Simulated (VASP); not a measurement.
A run of VASP 6.6.1 is set up as follows.

File INCAR:

```
PREC = Accurate ; ENCUT = 520
EDIFF = 1E-7 ; ISMEAR = 0
SIGMA = 0.15 ; LREAL = F
LASPH = T ; NELM = 80
ALGO = Fast ; ISIF = 2
LWAVE = F ; LCHARG = F
GGA = CA ; NBANDS = 26
```

File KPOINTS:

```
regular mesh
0
Gamma
  8 8 8
```

POSCAR

```
Si
1.0
   -3.2344391252      3.2344391252      3.3822053796
    3.2344391252     -3.2344391252      3.3822053796
    3.2344391252      3.2344391252     -3.3822053796
Si
8
Direct
    0.2044837085      0.2044837085      0.2044837085
    0.5000000000      0.0000000000      0.2955162915
    0.2955162915      0.5000000000      0.0000000000
    0.0000000000      0.2955162915      0.5000000000
    0.7955162915      0.7955162915      0.7955162915
    0.5000000000      0.0000000000      0.7044837085
    0.7044837085      0.5000000000      0.0000000000
    0.0000000000      0.7044837085      0.5000000000
```

Potentials or basis: VASP PAW LDA potentials, release 64 (Si).

Launch:

```sh
$ cat potpaw_LDA.64/Si/POTCAR > POTCAR
$ mpirun -np 1 vasp_std > vasp.out
```

Task: Predict the pressure.

Result: 0.2 GPa.

Task: What does it give for the largest force?

Result: 0.293 eV/Å.

Task: Predict the band gap on the k mesh.

Result: Zero (bands 16 and 17 overlap by 0.27 eV).

Forces on the atoms (eV/Å):
```
Si   0.113 -0.228  0.146
Si  -0.113  0.228  0.146
Si   0.113  0.228 -0.146
Si  -0.113 -0.228 -0.146
Si  -0.113  0.228 -0.146
Si   0.113 -0.228 -0.146
Si  -0.113 -0.228  0.146
Si   0.113  0.228  0.146
```

Caveat: the cell differs from its parent crystal (strain -0.015 along x and y, +0.030 along z); the stress differs along the axes, from -4 to 3 GPa; semilocal functionals underestimate gaps, and a narrow one can read as zero.

Cost: the LDA single point behind this (8 atoms in its input) took 8.7 min (wall time) on one MPI rank of virtual AMD Turin. The host was shared with other jobs, which can slow a run.
